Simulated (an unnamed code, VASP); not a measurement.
# NiPt in VASP and in the unnamed code

```
CELL_PARAMETERS angstrom
2.66378 0.00000 0.00000
0.00000 2.66378 0.00000
0.00000 0.00000 3.50997
ATOMIC_POSITIONS crystal
Ni 0.50000 0.50000 0.50000
Pt 0.00000 0.00000 0.00000
```

Alike in both runs: functional LDA; k mesh 16 × 16 × 12; occupations gaussian, width 0.1 eV; collinear spin.

The unnamed code relaxed the structure, and its values are those at the end. VASP's run is a single point on that final structure, the one shown.

```csv
,VASP,unnamed code
version,VASP 6.6.1,unnamed code
potentials or method,"VASP PAW LDA potentials, release 64 (Ni, Pt)","scalar-relativistic, plane waves, PAW"
plane-wave cutoff (eV),600,420
valence electrons in the cell,20,36
```

|  | VASP | unnamed code | unnamed code less VASP |
| --- | --- | --- | --- |
| gap on the k mesh at the Fermi level (eV) | none | none | - |
| pressure (GPa) | 0.2 | 0.0 | -0.16 |
| net moment per atom (μB) | 0.12 | 0.23 | +0.117 |
| size of the moment on the site where the two differ most (μB) | 0.16 | 0.32 | +0.164 |

The net moments are unlike, so the other rows may belong to different states. LDA's correlation is that of Perdew and Zunger in VASP and of Perdew and Wang (1992) in the unnamed code. Site moments also hang on the region over which each program counts them. A gap of «none» marks a metal or a gap that the smearing closes. VASP's potentials hold 20 valence electrons a cell and the unnamed code's 36, so a difference there can come from the potentials and not from the codes.

Spin-orbit coupling is off throughout.

Run times:

|  | VASP | unnamed code |
| --- | --- | --- |
| wall time | not given | 166 s |
| run on | 1 core | 1 thread |
| processor | Intel Xeon 8259CL | Intel Xeon Platinum 8488C (Sapphire Rapids) |
| launch command | `mpirun -np 1 vasp_std > vasp.out` | `dft run input.yaml --threads 1 --pin off --max-ram 2560MiB --backend cpu --events-out ev --progress --plain --runs-dir out` |

Each time is that of a single run on a host shared with other jobs, which can slow it. The unnamed code's time covers its whole relaxation, of 6 steps. The unnamed code was a development build. These times show the scale of the cost.
